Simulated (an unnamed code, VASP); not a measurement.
## One calculation of CaB3, two programs

File INCAR:

```
  PREC = Accurate
  ENCUT = 600
  EDIFF = 1E-6
  ISMEAR = 0
  SIGMA = 0.1
  LREAL = False
  LASPH = True
  NELM = 60
  ALGO = Normal
  ISIF = 3
  LWAVE = False
  LCHARG = False
  GGA = PE
  IBRION = 2
  NSW = 90
  EDIFFG = -0.04
```

The input KPOINTS:

```
Automatic mesh
0
Gamma
  4 4 6
```

The input POSCAR:

```
CaB3
1.0
    5.0066590297      0.0000000000      0.0000000000
    0.0000000000      6.2546223951      0.0000000000
    0.0000000000      0.0000000000      3.4362237524
Ca B
2 6
Direct
    0.5000000000      0.5000000000      0.5854271316
    0.0000000000      0.0000000000      0.0854271316
    0.2500000000      0.3603015453      0.0000000000
    0.7500000000      0.6396984547      0.0000000000
    0.2500000000      0.8603015453      0.5000000000
    0.7500000000      0.1396984547      0.5000000000
    0.5000000000      0.0000000000      0.8333333333
    0.0000000000      0.5000000000      0.3333333333
```

Input for the unnamed code:

```yaml
crystal:
  lattice:
    - [5.0066590297, 0.0, 0.0]
    - [0.0, 6.2546223951, 0.0]
    - [0.0, 0.0, 3.4362237524]
  atoms:
    - { symbol: Ca, position: [0.5, 0.5, 0.5854271316] }
    - { symbol: Ca, position: [0.0, 0.0, 0.0854271316] }
    - { symbol: B, position: [0.25, 0.3603015453, 0.0] }
    - { symbol: B, position: [0.75, 0.6396984547, 0.0] }
    - { symbol: B, position: [0.25, 0.8603015453, 0.5] }
    - { symbol: B, position: [0.75, 0.1396984547, 0.5] }
    - { symbol: B, position: [0.5, 0.0, 0.8333333333] }
    - { symbol: B, position: [0.0, 0.5, 0.3333333333] }
basis:
  ecutwfc: 420
kpoints:
  mp_grid: { grid: [4, 4, 6] }
hamiltonian:
  xc: pbe
scf:
  occupations: { method: gaussian, width: 0.1 }
  lower_state_search: "off"
output:
  forces: true
  stress: true
  eigenvalues: true
relax:
  adjacent_minimum: "off"
  f_tol: 0.04
  max_steps: 70
  cell: { stress_tol: 0.4 }
```

Alike in both runs: task relaxation of cell and atoms; functional PBE; k mesh 4 × 4 × 6; occupations gaussian, width 0.1 eV; no spin polarisation.

```csv
,VASP,unnamed code
version,VASP 6.6.1,unnamed code
potentials or method,"VASP PAW PBE potentials, release 64 (Ca_sv, B)","scalar-relativistic, plane waves, PAW"
plane-wave cutoff (eV),600,420
valence electrons in the cell,38,38
```

```csv
,VASP,unnamed code,unnamed code less VASP
"gap on the k mesh at the Fermi level, each at its own relaxed structure (eV)",none,none,-
relaxed volume (Å³/atom),13.36,13.28,-0.086
relaxed length of the cell vector where the two differ most in proportion (Å),5.844,5.823,-0.0213
```

A gap of «none» marks a metal or a gap that the smearing closes.

Cost of the runs:

- unnamed code: 83 s of wall time on 1 thread of an Intel Xeon 6975P-C (Granite Rapids), started by `dft run input.yaml --threads 1 --pin off --max-ram 2560MiB --backend cpu --events-out ev --progress --plain --runs-dir out`.

Each run was timed once on a shared host, so it is rough. The unnamed code's time covers its whole relaxation, of 17 steps. The unnamed code was a development build. These times show the scale of the cost.
